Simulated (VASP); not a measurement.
CoSi2: electric field gradients with r2SCAN

CoSi2:

```xyz
3
Lattice="0.0000 2.6574 2.6574 2.6574 0.0000 2.6574 2.6574 2.6574 0.0000" Properties=species:S:1:pos:R:3 pbc="T T T"
Co    0.0000    0.0000    0.0000
Si    1.3287    1.3287    1.3287
Si    3.9861    3.9861    3.9861
```

```json
{
  "Program": "VASP 6.6.1",
  "Task": "electric field gradients",
  "Functional": "r2SCAN",
  "Potentials or basis": "VASP PAW PBE potentials, release 64 (Co, Si)",
  "Cutoff": "520 eV",
  "k mesh": "14 × 14 × 14",
  "Occupations": "gaussian, width 0.05 eV",
  "Spin": "no spin polarisation",
  "Dipole correction": "no",
  "Further INCAR settings": "ALGO = Normal; EDIFF = 1e-08; NBANDS = 16"
}
```

* Pressure: -0.1 GPa
* Band gap on the k mesh: zero (an odd number of electrons rules out a gap without spin polarisation)
* Largest electric field gradient by atom: under 0.05 V/Å² on every atom

Levels at points of the mesh, in eV from the Fermi level:
```
           k point  band 6  band 7  band 8  band 9  band 10  band 11  band 12  band 13
(0.00, 0.00, 0.00)   -2.11    1.49    3.59    3.59     3.59     3.71     3.71     3.71
(0.50, 0.00, 0.00)   -1.76   -1.76   -0.57   -0.57     3.23     3.68     3.68     4.98
(0.50, 0.50, 0.00)   -2.09   -2.04   -2.04   -1.47     1.89     3.17     8.99    10.54
```

Run time: 3.1 min on 1 thread of AMD EPYC 9R45 96-Core Processor (Zen 5), on a shared host, peak memory 0.17 GiB.

Caveat: the PAW data sets were made with another functional, which shifts forces and pressure a little; an odd number of electrons without spin polarisation forces a metal; a magnetic or distorted state may lie lower. Spin polarisation is off, so any magnetic state and its effect on volume and gap are missing.
